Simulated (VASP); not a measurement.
# Ca2C (Fm-3m) in VASP: further runs

Runs on Ca2C. Level: PBE. Tasks: single point.

All numbers are computed with VASP 6.6.1; they aren't measurements. Logs are shortened: lines on timing, memory, paths and dates and some standing lists are left out, and cuts for length are marked.

## 1. The cell of the first run

Symmetry: Fm-3m, No. 225, cubic system. The conventional cell has a = 6.257 Å, b = 6.257 Å, c = 6.257 Å, α = 90.00°, β = 90.00°, γ = 90.00°. C (site symmetry m-3m) has 8 Ca at 2.71 Å within 3.6 Å. Ca (site symmetry -43m) has 4 C at 2.71 Å and 6 Ca at 3.13 Å within 3.6 Å.

## 2. Single point, PBE

Input file INCAR:

```
ALGO     = Normal         # electronic algorithm
EDIFF    = 1E-6           # SCF threshold, eV
ENCUT    = 600            # plane-wave cutoff, eV
GGA      = PE             # functional
GGA_COMPAT= False        
ISIF     = 2              # what is computed and relaxed
ISMEAR   = 0              # smearing method
ISYM     = 0            
LASPH    = True           # aspherical terms in the spheres
LCHARG   = True           # write CHGCAR
LELF     = True           # ELF
LREAL    = False          # projectors in reciprocal space
LVHAR    = True         
LWAVE    = False          # write WAVECAR
NBANDS   = 19             # bands
NELM     = 120            # most SCF steps
PREC     = Accurate       # precision mode
SIGMA    = 0.01           # smearing width, eV
```

Input file KPOINTS:

```
k-points
0
Gamma
  6 6 6
```

Input file POSCAR:

```
Ca2C
1.0
    0.0000000000      3.1285803947      3.1285803947
    3.1285803947      0.0000000000      3.1285803947
    3.1285803947      3.1285803947      0.0000000000
C Ca
1 2
Direct
    0.0000000000      0.0000000000      0.0000000000
    0.2500000000      0.2500000000      0.2500000000
    0.7500000000      0.7500000000      0.7500000000
```

Potentials or basis: VASP PAW PBE potentials, release 64 (C, Ca_sv).

Command:

```console
cat potpaw_PBE.64/C/POTCAR potpaw_PBE.64/Ca_sv/POTCAR > POTCAR
mpirun -np 1 vasp_std > vasp.out
```

OUTCAR:

```text
EDIFF = 1E-6
   ENCUT = 600
   GGA = PE
   ISIF = 2
   ISMEAR = 0
   ISYM = 0
   LASPH = True
   LREAL = False
   NELM = 120
   PREC = Accurate

 ion  position               nearest neighbor table
   1  0.000  0.000  0.000-
   2  0.250  0.250  0.250-   3 3.13   3 3.13   3 3.13   3 3.13   3 3.13   3 3.13
   3  0.750  0.750  0.750-   2 3.13   2 3.13   2 3.13   2 3.13   2 3.13   2 3.13

IMPORTANT INFORMATION: All symmetrisations will be switched off!
NOSYMM: (Re-)initialisation of all symmetry stuff for point group C_1.

----------------------------------------------------------------------------------------

                                     Primitive cell

  volume of cell :      61.2452

  direct lattice vectors                    reciprocal lattice vectors
     0.000000000  3.128580395  3.128580395    -0.159816894  0.159816894  0.159816894
     3.128580395  0.000000000  3.128580395     0.159816894 -0.159816894  0.159816894
     3.128580395  3.128580395  0.000000000     0.159816894  0.159816894 -0.159816894

  length of vectors
     4.424480825  4.424480825  4.424480825     0.276810980  0.276810980  0.276810980

  position of ions in fractional coordinates (direct lattice)
     0.000000000  0.000000000  0.000000000
     0.250000000  0.250000000  0.250000000
     0.750000000  0.750000000  0.750000000

  ion indices of the primitive-cell ions
   primitive index   ion index
                 1           1
                 2           2
                 3           3

----------------------------------------------------------------------------------------

 KPOINTS: k-points

Automatic generation of k-mesh.
 Grid dimensions read from file:
 generate k-points for:    6    6    6

 Generating k-lattice:

  Cartesian coordinates                     Fractional coordinates (reciprocal lattice)
    -0.026636149  0.026636149  0.026636149     0.166666667  0.000000000  0.000000000
     0.026636149 -0.026636149  0.026636149     0.000000000  0.166666667  0.000000000
     0.026636149  0.026636149 -0.026636149     0.000000000  0.000000000  0.166666667

  Length of vectors
     0.046135163  0.046135163  0.046135163

  Shift w.r.t. Gamma in fractional coordinates (k-lattice)
     0.000000000  0.000000000  0.000000000

 Subroutine IBZKPT returns following result:
 ===========================================

 Found    112 irreducible k-points:

 Following reciprocal coordinates:
            Coordinates               Weight
  0.000000  0.000000  0.000000      1.000000
  0.166667  0.000000  0.000000      2.000000
  0.000000  0.166667  0.000000      2.000000
  0.000000  0.000000  0.166667      2.000000
  0.166667  0.166667  0.166667      2.000000
  0.333333  0.000000  0.000000      2.000000
[... 16 lines left out ...]
  0.166667 -0.166667 -0.166667      2.000000
  0.333333  0.333333  0.166667      2.000000
 [... further k-points ...]
   k-points           NKPTS =    112   k-points in BZ     NKDIM =    112   number of bands    NBANDS=     19
   number of dos      NEDOS =    301   number of ions     NIONS =      3
   total plane-waves  NPLWV =  46656
   dimension x,y,z NGX =    36 NGY =   36 NGZ =   36
   dimension x,y,z NGXF=    72 NGYF=   72 NGZF=   72
   ions per type =               1   2
   NGX,Y,Z   is equivalent  to a cutoff of  13.53, 13.53, 13.53 a.u.
   NGXF,Y,Z  is equivalent  to a cutoff of  27.05, 27.05, 27.05 a.u.
 SYSTEM =  unknown system
   PREC   = accura    normal or accurate (medium, high low for compatibility)
   ISTART =      0    job   : 0-new  1-cont  2-samecut
   ICHARG =      2    charge: 1-file 2-atom 10-const
   ISPIN  =      1    spin polarized calculation?
   LNONCOLLINEAR =      F non collinear calculations
   LSORBIT =      F    spin-orbit coupling
   LASPH  =      T    aspherical Exc in radial PAW
   ENCUT  =  600.0 eV  44.10 Ry    6.64 a.u.   8.84  8.84  8.84*2*pi/ulx,y,z
   NELM   =    120;   NELMIN=  2; NELMDL= -5     # of ELM steps
   EDIFF  = 0.1E-05   stopping-criterion for ELM
   LREAL  =      F    real-space projection
   EDIFFG = 0.1E-04   stopping-criterion for IOM
   NSW    =      0    number of steps for IOM
   IBRION =     -1    ionic relax: 0-MD 1-quasi-New 2-CG
   NFREE  =      0    steps in history (QN), initial steepest desc. (CG)
   ISIF   =      2    stress and relaxation
   ISYM   =      0    0-nonsym 1-usesym 2-fastsym
   POTIM  = 0.5000    time-step for ionic-motion
   TEBEG  =    0.0;   TEEND  =   0.0 temperature during run
   PSTRESS=    0.0 pullay stress
   NELECT =      24.0000    total number of electrons
   NUPDOWN=      -1.0000    fix difference up-down
   EMIN   =  10.00;   EMAX   =-10.00  energy-range for DOS
   EFERMI =   0.00;   METHOD = LEGACY
   ISMEAR =     0;   SIGMA  =   0.01  broadening in eV -4-tet -1-fermi 0-gaus
   EFERMI_NEDOS =   21; number of points for ismear=-14 and -15
   IALGO  =     38    algorithm
   IMIX   =      4    mixing-type and parameters
     AMIX     =   0.40;   BMIX     =  1.00
     AMIX_MAG =   1.60;   BMIX_MAG =  1.00
  volume/ion in A,a.u.               =      20.42       137.77
  Fermi-wavevector in a.u.,A,eV,Ry     =   1.197994  2.263880 19.526936  1.435189
  Thomas-Fermi vector in A             =   2.333894
   LORBIT       =      0    0 simple, 1 ext, 2 COOP (PROOUT), +10 PAW based schemes
   GGA     = PE    functional components
   LHFCALC =     F    Hartree Fock is set to
   AEXX    =    0.0000 exact exchange contribution
   IVDW    =     0    specifies the selected vdW correction
   LEPSILON=     F    determine dielectric tensor
   LRPA    =     F    only Hartree local field effects (RPA)
 non-spin polarized calculation
 Gauss-broadening in eV      SIGMA  =   0.01
  energy-cutoff  :      600.00
  volume of cell :       61.25
 maximum number of plane-waves:      2085
   NGX = 17   NGY = 17   NGZ = 17

 number of electron      24.0000003 magnetization

 Free energy of the ion-electron system (eV)
  ---------------------------------------------------
  ext. energy  EPLUGINS =         0.00000000
  ---------------------------------------------------
  free energy    TOTEN  =       -12.06240359 eV

  energy without entropy =      -12.06240359  energy(sigma->0) =      -12.06240359

 E-fermi :   3.3583     XC(G=0):  -9.4875

 val. band max:        3.2549757219   @ k =   0.0000   0.5000   0.5000
 cond. band min:       3.4591427641   @ k =   0.5000   0.5000   0.0000
 fundamental gap:      0.2041670422
 Fermi energy:         3.3582564087

 k-point     1 :       0.0000    0.0000    0.0000
  band No.  band energies     occupation
      1     -37.0466      2.00000
      2     -36.8333      2.00000
      3     -18.2138      2.00000
      4     -18.2138      2.00000
      5     -18.2138      2.00000
      6     -17.7778      2.00000
[... 11 lines left out ...]
     18       9.0545      0.00000
     19       9.8399      0.00000

 k-point     2 :       0.1667    0.0000    0.0000
  band No.  band energies     occupation
      1     -37.0317      2.00000
      2     -36.8470      2.00000
      3     -18.1974      2.00000
      4     -18.1882      2.00000
      5     -18.1882      2.00000
      6     -17.8245      2.00000
[... 11 lines left out ...]
     18       8.7234      0.00000
     19       9.9215      0.00000

 k-point     3 :       0.0000    0.1667    0.0000
  band No.  band energies     occupation
      1     -37.0317      2.00000
      2     -36.8470      2.00000
      3     -18.1974      2.00000
      4     -18.1882      2.00000
      5     -18.1882      2.00000
      6     -17.8245      2.00000
[... 11 lines left out ...]
     18       8.7234      0.00000
     19       9.9216      0.00000

 k-point     4 :       0.0000    0.0000    0.1667
  band No.  band energies     occupation
      1     -37.0317      2.00000
      2     -36.8470      2.00000
      3     -18.1974      2.00000
      4     -18.1882      2.00000
      5     -18.1882      2.00000
      6     -17.8245      2.00000
[... 11 lines left out ...]
     18       8.7234      0.00000
     19       9.9221      0.00000

 k-point     5 :       0.1667    0.1667    0.1667
  band No.  band energies     occupation
      1     -37.0317      2.00000
      2     -36.8470      2.00000
      3     -18.1974      2.00000
      4     -18.1882      2.00000
      5     -18.1882      2.00000
      6     -17.8245      2.00000
[... 11 lines left out ...]
     18       8.7234      0.00000
     19       9.9214      0.00000
[... 334 lines left out ...]
      2     -36.8766      2.00000
      3     -18.2375      2.00000
      4     -18.2298      2.00000
      5     -18.1022      2.00000
      6     -17.9540      2.00000
[... 11 lines left out ...]
     18       7.8283      0.00000
     19       8.9963      0.00000

 k-point    22 :       0.1667    0.3333    0.0000
  band No.  band energies     occupation
      1     -36.9997      2.00000
      2     -36.8766      2.00000
      3     -18.2375      2.00000
      4     -18.2298      2.00000
      5     -18.1022      2.00000
      6     -17.9540      2.00000
[... 11 lines left out ...]
     18       7.8283      0.00000
     19       8.9963      0.00000

 k-point    23 :       0.1667   -0.1667   -0.1667
  band No.  band energies     occupation
      1     -36.9997      2.00000
      2     -36.8766      2.00000
      3     -18.2375      2.00000
      4     -18.2298      2.00000
      5     -18.1022      2.00000
      6     -17.9540      2.00000
[... 11 lines left out ...]
     18       7.8283      0.00000
     19       8.9962      0.00000

 k-point    24 :       0.3333    0.3333    0.1667
  band No.  band energies     occupation
      1     -36.9997      2.00000
      2     -36.8766      2.00000
      3     -18.2375      2.00000
      4     -18.2298      2.00000
      5     -18.1022      2.00000
      6     -17.9540      2.00000
[... 11 lines left out ...]
     18       7.8283      0.00000
     19       8.9962      0.00000

 [... further k-points ...]

------------------------ aborting loop because EDIFF is reached ----------------------------------------

  FORCE on cell =-STRESS in cart. coord.  units (eV):
  Direction    XX          YY          ZZ          XY          YZ          ZX
  --------------------------------------------------------------------------------------
  -------------------------------------------------------------------------------------
  Total        0.3521107      0.3521002      0.3521025     -0.0000112      0.0000062      0.0000011
  in kB        9.2112350      9.2109593      9.2110197     -0.0002939      0.0001624      0.0000291
  external PRESSURE =       9.2110713 kB  Pullay stress =       0.0000000 kB

 VOLUME and BASIS-vectors are now :
 -----------------------------------------------------------------------------
  energy-cutoff  :      600.00
  volume of cell :       61.25
      direct lattice vectors                 reciprocal lattice vectors
     0.000000000  3.128580395  3.128580395    -0.159816894  0.159816894  0.159816894
     3.128580395  0.000000000  3.128580395     0.159816894 -0.159816894  0.159816894
     3.128580395  3.128580395  0.000000000     0.159816894  0.159816894 -0.159816894

 POSITION                                       TOTAL-FORCE (eV/Angst)
 -----------------------------------------------------------------------------------
      0.00000      0.00000      0.00000        -0.000006     -0.000002     -0.000002
      1.56429      1.56429      1.56429         0.000003      0.000003     -0.000000
      4.69287      4.69287      4.69287         0.000002     -0.000001      0.000002
 -----------------------------------------------------------------------------------
    total drift:                               -0.000005      0.000002     -0.000004

  FREE ENERGIE OF THE ION-ELECTRON SYSTEM (eV)
  ---------------------------------------------------
  free  energy   TOTEN  =       -12.0624035903 eV

  energy  without entropy=      -12.0624035903  energy(sigma->0) =      -12.06240359
```

Run time: 2 min. Hardware: 1 thread of Intel Xeon 8481C, shared host; peak memory 0.31 GiB.

What came out:

| Property | Result |
| --- | --- |
| Free energy | -12.0624 eV |
| Pressure | 0.9 GPa |
| Band gap on the k mesh | 0.20 eV |

Caveat: the structure was generated, so it needn't be the stable form of Ca2C; semilocal functionals underestimate gaps, and a narrow one can read as zero. A k mesh can miss the band edges.

[end of part 1 of 2]
